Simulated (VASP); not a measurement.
# Rb2CoO2 (I4/mmm) in VASP: further runs

Runs on Rb2CoO2. Level: PBE. Tasks: single point.

Everything below comes from runs of VASP 6.6.1. Logs are shortened: lines on timing, memory, paths and dates and some standing lists are left out, and cuts for length are marked.

## Step 1: The cell of the first run

The structure is tetragonal, space group I4/mmm (No. 139). Conventional cell: a = 4.229 Å, b = 4.229 Å, c = 13.346 Å, α = 90.00°, β = 90.00°, γ = 90.00°. Within 4.3 Å of Rb (site symmetry 4mm) lie 5 O at 2.91 to 3.01 Å and 4 Co at 3.64 Å and 9 Rb at 3.92 to 4.23 Å. Within 2.3 Å of O (site symmetry 4mm) lie 1 Co at 1.70 Å. Within 2.3 Å of Co (site symmetry 4/mmm) lie 2 O at 1.70 Å.

## Step 2: Single point, PBE

INCAR

```
SYSTEM = Rb2CoO2
PREC     = Accurate       ! precision mode
ENCUT    = 520            ! plane-wave cutoff, eV
EDIFF    = 1E-6           ! SCF threshold, eV
ISMEAR   = -1             ! smearing method
SIGMA    = 0.1            ! smearing width, eV
LREAL    = .FALSE.        ! projectors in reciprocal space
LASPH    = .TRUE.         ! aspherical terms in the spheres
NELM     = 80             ! most SCF steps
ALGO     = Normal         ! electronic algorithm
ISIF     = 2              ! what is computed and relaxed
LWAVE    = .FALSE.        ! write WAVECAR
LCHARG   = .FALSE.        ! write CHGCAR
GGA      = PE             ! functional
NBANDS   = 28             ! bands
```

KPOINTS

```
Automatic mesh
0
G
  5 5 5
  0 0 0
```

POSCAR

```
Rb2CoO2
1.0
    0.0000000000      4.2292600000      0.0000000000
    4.2292600000      0.0000000000      0.0000000000
    2.1146300000      2.1146300000     -6.6728100000
Rb O Co
2 2 1
Direct
    0.3451000000      0.3451000000      0.3098000000
    0.6549000000      0.6549000000      0.6902000000
    0.1273000000      0.1273000000      0.7454000000
    0.8727000000      0.8727000000      0.2546000000
    0.0000000000      0.0000000000      0.0000000000
```

Potentials or basis: VASP PAW PBE potentials, release 64 (Rb_sv, O, Co).

On the command line:

```bash
$ cat potpaw_PBE.64/Rb_sv/POTCAR potpaw_PBE.64/O/POTCAR potpaw_PBE.64/Co/POTCAR > POTCAR
$ mpirun -np 1 vasp_std > vasp.out
```

OUTCAR:

```text
SYSTEM = Rb2CoO2
   PREC = Accurate
   ENCUT = 520
   EDIFF = 1E-6
   ISMEAR = -1
   LREAL = .FALSE.
   LASPH = .TRUE.
   NELM = 80
   ISIF = 2
   GGA = PE

 ion  position               nearest neighbor table
   1  0.345  0.345  0.310-   3 2.91   4 3.01   4 3.01   4 3.01   4 3.01   5 3.64   5 3.64   5 3.64
                             5 3.64   2 3.92   2 3.92   2 3.92   2 3.92   2 4.13
   2  0.655  0.655  0.690-   4 2.91   3 3.01   3 3.01   3 3.01   3 3.01   5 3.64   5 3.64   5 3.64
                             5 3.64   1 3.92   1 3.92   1 3.92   1 3.92   1 4.13
   3  0.127  0.127  0.745-   5 1.70   1 2.91   2 3.01   2 3.01   2 3.01   2 3.01
   4  0.873  0.873  0.255-   5 1.70   2 2.91   1 3.01   1 3.01   1 3.01   1 3.01
   5  0.000  0.000  0.000-   3 1.70   4 1.70   2 3.64   1 3.64   2 3.64   1 3.64   1 3.64   2 3.64
                             2 3.64   1 3.64

  LATTYP: Found a body centered tetragonal cell.
 ALAT       =     4.2292600000
 C/A-ratio  =     3.1555449417

  Lattice vectors:

 A1 = (  -2.1146300000,   2.1146300000,   6.6728100000)
 A2 = (   2.1146300000,  -2.1146300000,   6.6728100000)
 A3 = (   2.1146300000,   2.1146300000,  -6.6728100000)

Analysis of symmetry for initial positions (statically):
=====================================================================
 Subroutine PRICEL returns:
 Original cell was already a primitive cell.

 Routine SETGRP: Setting up the symmetry group for a
 body centered tetragonal supercell.

 Subroutine GETGRP returns: Found 16 space group operations
 (whereof 16 operations were pure point group operations)
 out of a pool of 16 trial point group operations.

The static configuration has the point symmetry D_4h.

Analysis of symmetry for dynamics (positions and initial velocities):
=====================================================================
 Subroutine PRICEL returns:
 Original cell was already a primitive cell.

 Routine SETGRP: Setting up the symmetry group for a
 body centered tetragonal supercell.

 Subroutine GETGRP returns: Found 16 space group operations
 (whereof 16 operations were pure point group operations)
 out of a pool of 16 trial point group operations.

The dynamic configuration has the point symmetry D_4h.

 Subroutine INISYM returns: Found 16 space group operations
 (whereof 16 operations are pure point group operations),
 and found     1 'primitive' translations

----------------------------------------------------------------------------------------

                                     Primitive cell

  volume of cell :     119.3542

  direct lattice vectors                    reciprocal lattice vectors
     0.000000000  4.229260000  0.000000000     0.000000000  0.236447984  0.074930951
     4.229260000  0.000000000  0.000000000     0.236447984  0.000000000  0.074930951
     2.114630000  2.114630000 -6.672810000     0.000000000  0.000000000 -0.149861902

  length of vectors
     4.229260000  4.229260000  7.312298775     0.248036885  0.248036885  0.149861902

  position of ions in fractional coordinates (direct lattice)
     0.345100000  0.345100000  0.309800000
     0.654900000  0.654900000  0.690200000
     0.127300000  0.127300000  0.745400000
     0.872700000  0.872700000  0.254600000
     0.000000000  0.000000000  0.000000000

  ion indices of the primitive-cell ions
   primitive index   ion index
                 1           1
                 2           2
                 3           3
                 4           4
                 5           5

----------------------------------------------------------------------------------------

 KPOINTS: Automatic mesh

Automatic generation of k-mesh.
 Grid dimensions read from file:
 generate k-points for:    5    5    5

 Generating k-lattice:

  Cartesian coordinates                     Fractional coordinates (reciprocal lattice)
     0.000000000  0.047289597  0.014986190     0.200000000  0.000000000 -0.000000000
     0.047289597  0.000000000  0.014986190     0.000000000  0.200000000 -0.000000000
     0.000000000  0.000000000 -0.029972380     0.000000000  0.000000000  0.200000000

  Length of vectors
     0.049607377  0.049607377  0.029972380

  Shift w.r.t. Gamma in fractional coordinates (k-lattice)
     0.000000000  0.000000000  0.000000000

 Subroutine IBZKPT returns following result:
 ===========================================

 Found     18 irreducible k-points:

 Following reciprocal coordinates:
            Coordinates               Weight
  0.000000  0.000000  0.000000      1.000000
  0.200000  0.000000 -0.000000      8.000000
  0.400000  0.000000  0.000000      8.000000
  0.200000  0.200000 -0.000000      8.000000
  0.400000  0.200000 -0.000000     16.000000
 -0.400000  0.200000  0.000000     16.000000
[... 10 lines left out ...]
  0.000000  0.000000  0.400000      2.000000
 -0.200000  0.000000  0.400000      4.000000
   k-points           NKPTS =     18   k-points in BZ     NKDIM =     18   number of bands    NBANDS=     28
   number of dos      NEDOS =    301   number of ions     NIONS =      5
   total plane-waves  NPLWV =  55296
   dimension x,y,z NGX =    32 NGY =   32 NGZ =   54
   dimension x,y,z NGXF=    64 NGYF=   64 NGZF=  108
   ions per type =               2   2   1
   NGX,Y,Z   is equivalent  to a cutoff of  12.58, 12.58, 12.28 a.u.
   NGXF,Y,Z  is equivalent  to a cutoff of  25.16, 25.16, 24.55 a.u.
 SYSTEM =  Rb2CoO2
   PREC   = accura    normal or accurate (medium, high low for compatibility)
   ISTART =      0    job   : 0-new  1-cont  2-samecut
   ICHARG =      2    charge: 1-file 2-atom 10-const
   ISPIN  =      1    spin polarized calculation?
   LNONCOLLINEAR =      F non collinear calculations
   LSORBIT =      F    spin-orbit coupling
   LASPH  =      T    aspherical Exc in radial PAW
   ENCUT  =  520.0 eV  38.22 Ry    6.18 a.u.   7.86  7.86 13.60*2*pi/ulx,y,z
   NELM   =     80;   NELMIN=  2; NELMDL= -5     # of ELM steps
   EDIFF  = 0.1E-05   stopping-criterion for ELM
   LREAL  =      F    real-space projection
   EDIFFG = 0.1E-04   stopping-criterion for IOM
   NSW    =      0    number of steps for IOM
   IBRION =     -1    ionic relax: 0-MD 1-quasi-New 2-CG
   NFREE  =      0    steps in history (QN), initial steepest desc. (CG)
   ISIF   =      2    stress and relaxation
   ISYM   =      2    0-nonsym 1-usesym 2-fastsym
   POTIM  = 0.5000    time-step for ionic-motion
   TEBEG  =    0.0;   TEEND  =   0.0 temperature during run
   PSTRESS=    0.0 pullay stress
   NELECT =      39.0000    total number of electrons
   NUPDOWN=      -1.0000    fix difference up-down
   EMIN   =  10.00;   EMAX   =-10.00  energy-range for DOS
   EFERMI =   0.00;   METHOD = LEGACY
   ISMEAR =    -1;   SIGMA  =   0.10  broadening in eV -4-tet -1-fermi 0-gaus
   EFERMI_NEDOS =   21; number of points for ismear=-14 and -15
   IALGO  =     38    algorithm
   IMIX   =      4    mixing-type and parameters
     AMIX     =   0.40;   BMIX     =  1.00
     AMIX_MAG =   1.60;   BMIX_MAG =  1.00
  volume/ion in A,a.u.               =      23.87       161.09
  Fermi-wavevector in a.u.,A,eV,Ry     =   1.127588  2.130833 17.299198  1.271455
  Thomas-Fermi vector in A             =   2.264275
   LORBIT       =      0    0 simple, 1 ext, 2 COOP (PROOUT), +10 PAW based schemes
   GGA     = PE    functional components
   LHFCALC =     F    Hartree Fock is set to
   AEXX    =    0.0000 exact exchange contribution
   IVDW    =     0    specifies the selected vdW correction
   LEPSILON=     F    determine dielectric tensor
   LRPA    =     F    only Hartree local field effects (RPA)
 non-spin polarized calculation
  energy-cutoff  :      520.00
  volume of cell :      119.35
 maximum number of plane-waves:      3226
   NGX = 15   NGY = 15   NGZ = 27

 number of electron      39.0000003 magnetization

 Free energy of the ion-electron system (eV)
  ---------------------------------------------------
  ext. energy  EPLUGINS =         0.00000000
  ---------------------------------------------------
  free energy    TOTEN  =       -23.76207143 eV

  energy without entropy =      -23.51077239  energy(sigma->0) =      -23.63642191

 E-fermi :   1.3695     XC(G=0):  -8.2685

 val. band max:        1.3674227317   @ k =   0.4000   0.0000   0.0000
 cond. band min:       1.3973168990   @ k =  -0.2000  -0.4000   0.2000
 fundamental gap:      0.0298941673
 Fermi energy:         1.3695047163

 k-point     1 :       0.0000    0.0000    0.0000
  band No.  band energies     occupation
      1     -25.5388      2.00000
      2     -25.4545      2.00000
      3     -16.5930      2.00000
      4     -16.1126      2.00000
      5      -9.9788      2.00000
      6      -9.6274      2.00000
[... 20 lines left out ...]
     27       8.0366      0.00000
     28       8.0367      0.00000

 k-point     2 :       0.2000    0.0000   -0.0000
  band No.  band energies     occupation
      1     -25.5247      2.00000
      2     -25.4563      2.00000
      3     -16.6088      2.00000
      4     -16.1218      2.00000
      5      -9.9383      2.00000
      6      -9.6628      2.00000
[... 20 lines left out ...]
     27       7.8906      0.00000
     28       7.9935      0.00000

 k-point     3 :       0.4000    0.0000    0.0000
  band No.  band energies     occupation
      1     -25.4943      2.00000
      2     -25.4669      2.00000
      3     -16.6348      2.00000
      4     -16.1371      2.00000
      5      -9.8505      2.00000
      6      -9.7442      2.00000
[... 20 lines left out ...]
     27       8.2758      0.00000
     28       8.4049      0.00000

 k-point     4 :       0.2000    0.2000   -0.0000
  band No.  band energies     occupation
      1     -25.5111      2.00000
      2     -25.4584      2.00000
      3     -16.6172      2.00000
      4     -16.1193      2.00000
      5      -9.8719      2.00000
      6      -9.7458      2.00000
[... 392 lines left out ...]
     27       7.9837      0.00000
     28       8.2040      0.00000

 k-point    17 :       0.0000    0.0000    0.4000
  band No.  band energies     occupation
      1     -25.5303      2.00000
      2     -25.4631      2.00000
      3     -16.6161      2.00000
      4     -16.0892      2.00000
      5      -9.8204      2.00000
      6      -9.6403      2.00000
[... 20 lines left out ...]
     27       7.0633      0.00000
     28       7.3217      0.00000

 k-point    18 :      -0.2000    0.0000    0.4000
  band No.  band energies     occupation
      1     -25.5162      2.00000
      2     -25.4650      2.00000
      3     -16.6277      2.00000
      4     -16.1027      2.00000
      5      -9.7806      2.00000
      6      -9.7090      2.00000
[... 20 lines left out ...]
     27       7.5702      0.00000
     28       7.7182      0.00000

------------------------ aborting loop because EDIFF is reached ----------------------------------------

  FORCE on cell =-STRESS in cart. coord.  units (eV):
  Direction    XX          YY          ZZ          XY          YZ          ZX
  --------------------------------------------------------------------------------------
  -------------------------------------------------------------------------------------
  Total        0.0237451      0.0237451     -2.4930577      0.0000000      0.0000000      0.0000000
  in kB        0.3187477      0.3187477    -33.4661220      0.0000000      0.0000000      0.0000000
  external PRESSURE =     -10.9428755 kB  Pullay stress =       0.0000000 kB

 VOLUME and BASIS-vectors are now :
 -----------------------------------------------------------------------------
  energy-cutoff  :      520.00
  volume of cell :      119.35
      direct lattice vectors                 reciprocal lattice vectors
     0.000000000  4.229260000  0.000000000     0.000000000  0.236447984  0.074930951
     4.229260000  0.000000000  0.000000000     0.236447984  0.000000000  0.074930951
     2.114630000  2.114630000 -6.672810000     0.000000000  0.000000000 -0.149861902

 POSITION                                       TOTAL-FORCE (eV/Angst)
 -----------------------------------------------------------------------------------
      2.11463      2.11463     -2.06724        -0.000000     -0.000000      0.311387
      4.22926      4.22926     -4.60557        -0.000000     -0.000000     -0.311387
      2.11463      2.11463     -4.97391        -0.000000     -0.000000     -0.578222
      4.22926      4.22926     -1.69890        -0.000000     -0.000000      0.578222
      0.00000      0.00000      0.00000         0.000000      0.000000      0.000000
 -----------------------------------------------------------------------------------
    total drift:                                0.000000      0.000000     -0.000000

  FREE ENERGIE OF THE ION-ELECTRON SYSTEM (eV)
  ---------------------------------------------------
  free  energy   TOTEN  =       -23.7620714304 eV

  energy  without entropy=      -23.5107723947  energy(sigma->0) =      -23.63642191
```

It took 61 s on 1 thread of AMD EPYC 7R13 (Zen 3), shared host; peak memory 0.22 GiB.

Results:

* Free energy: -23.7621 eV
* Pressure: -1.1 GPa
* Largest force: 0.578 eV/Å
* Band gap on the k mesh: zero (an odd number of electrons rules out a gap without spin polarisation)

Forces on the atoms (eV/Å):
```
Rb   0.000  0.000  0.311
Rb   0.000  0.000 -0.311
O    0.000  0.000 -0.578
O    0.000  0.000  0.578
Co   0.000  0.000  0.000
```

Caveat: an odd number of electrons without spin polarisation forces a metal; a magnetic or distorted state may lie lower; the run has no spin polarisation.

## Step 3: Single point, PBE

INCAR

```
SYSTEM = Rb2CoO2
ALGO = Normal
EDIFF = 1E-6
ENCUT = 520
GGA = PE
ISIF = 2
ISMEAR = 1
LASPH = .True.
LCHARG = .False.
LREAL = .False.
LWAVE = .False.
NBANDS = 28
NELM = 100
PREC = Accurate
SIGMA = 0.01
```

KPOINTS

```
k-points
0
Gamma
  5 5 5
  0 0 0
```

POSCAR is that of step 2.

Potentials or basis: VASP PAW PBE potentials, release 64 (Rb_sv, O, Co).

On the command line:

```bash
$ cat potpaw_PBE.64/Rb_sv/POTCAR potpaw_PBE.64/O/POTCAR potpaw_PBE.64/Co/POTCAR > POTCAR
$ mpirun -np 1 vasp_std > vasp.out
```

It took 53 s on 1 thread of AMD EPYC 7R13 (Zen 3), shared host; peak memory 0.22 GiB.

The run converged. Its results:

```
Free energy            : -23.5962 eV
Pressure               : -1.4 GPa
Largest force          : 0.722 eV/Å
Band gap on the k mesh : zero (an odd number of electrons rules out a gap without spin polarisation)
```

Forces in eV/Å, atoms in the order of the input:
```
Rb   0.000  0.000  0.314
Rb   0.000  0.000 -0.314
O    0.000  0.000 -0.722
O    0.000  0.000  0.722
Co   0.000  0.000  0.000
```

Stress tensor (GPa, compression positive):
```
-0.09  0.00  0.00
 0.00 -0.09  0.00
 0.00  0.00 -3.97
```

Levels at points of the mesh, in eV from the Fermi level:
| k point | band 15 | band 16 | band 17 | band 18 | band 19 | band 20 | band 21 | band 22 | band 23 | band 24 |
| --- | --- | --- | --- | --- | --- | --- | --- | --- | --- | --- |
| (0.00, 0.00, 0.00) | -2.81 | -2.81 | -1.50 | -0.59 | -0.37 | 0.14 | 0.14 | 2.10 | 3.87 | 5.17 |

Caveat: an odd number of electrons without spin polarisation forces a metal; a magnetic or distorted state may lie lower; the run has no spin polarisation. With open d or f shells a metallic result of PBE can be an artefact of self-interaction; +U or a hybrid may open a gap.

## Step 4: Single point, PBE

INCAR

```
PREC     = Accurate       # precision mode
ENCUT    = 520            # plane-wave cutoff, eV
EDIFF    = 1E-6           # SCF threshold, eV
ISMEAR   = -1             # smearing method
SIGMA    = 0.01           # smearing width, eV
LREAL    = False          # projectors in reciprocal space
LASPH    = True           # aspherical terms in the spheres
NELM     = 100            # most SCF steps
ALGO     = Normal         # electronic algorithm
ISIF     = 2              # what is computed and relaxed
LWAVE    = False          # write WAVECAR
LCHARG   = False          # write CHGCAR
GGA      = PE             # functional
NBANDS   = 28             # bands
```

KPOINTS

```
regular mesh
0
Gamma
  5 5 5
```

POSCAR is that of step 3.

On the command line:

```bash
$ cat potpaw_PBE.64/Rb_sv/POTCAR potpaw_PBE.64/O/POTCAR potpaw_PBE.64/Co/POTCAR > POTCAR
$ mpirun -np 1 vasp_std > vasp.out
```

Wall time 54 s (1 thread of AMD EPYC 7R13 (Zen 3), shared host); peak memory 0.22 GiB.

It converged, with:

```
Free energy            : -23.5988 eV
Pressure               : -1.4 GPa
Largest force          : 0.719 eV/Å
Band gap on the k mesh : zero (an odd number of electrons rules out a gap without spin polarisation)
```

Forces in eV/Å, atoms in the order of the input:
```
Rb   0.000  0.000  0.314
Rb   0.000  0.000 -0.314
O    0.000  0.000 -0.719
O    0.000  0.000  0.719
Co   0.000  0.000  0.000
```

Stress tensor (GPa, compression positive):
```
-0.09  0.00  0.00
 0.00 -0.09  0.00
 0.00  0.00 -3.96
```

Levels at points of the mesh, in eV from the Fermi level:
```
           k point  band 15  band 16  band 17  band 18  band 19  band 20  band 21  band 22  band 23  band 24
(0.00, 0.00, 0.00)    -2.81    -2.81    -1.51    -0.60    -0.38     0.14     0.14     2.09     3.86     5.17
```

Caveat: an odd number of electrons without spin polarisation forces a metal; a magnetic or distorted state may lie lower; the run has no spin polarisation.

## Step 5: The runs side by side

| smearing | gap on the mesh (eV) | pressure (GPa) | largest force (eV/Å) |
| --- | --- | --- | --- |
| fermi-dirac 0.1 eV | none | -1.1 | 0.58 |
| methfessel-paxton 0.01 eV | none | -1.4 | 0.72 |
| fermi-dirac 0.01 eV | none | -1.4 | 0.72 |

Alike in all rows: task single point; level PBE; potentials or basis VASP PAW PBE potentials, release 64 (Rb_sv, O, Co); no spin polarisation; cell as given; k mesh 5 × 5 × 5; cutoff (eV) 520.

Caveats: an odd number of electrons without spin polarisation forces a metal; a magnetic or distorted state may lie lower; the run has no spin polarisation.

Total energies depend on the potentials used, so only differences within one code and one set of settings carry meaning.

The gap in the log of VASP goes by the Fermi energy; the results here count the filled bands.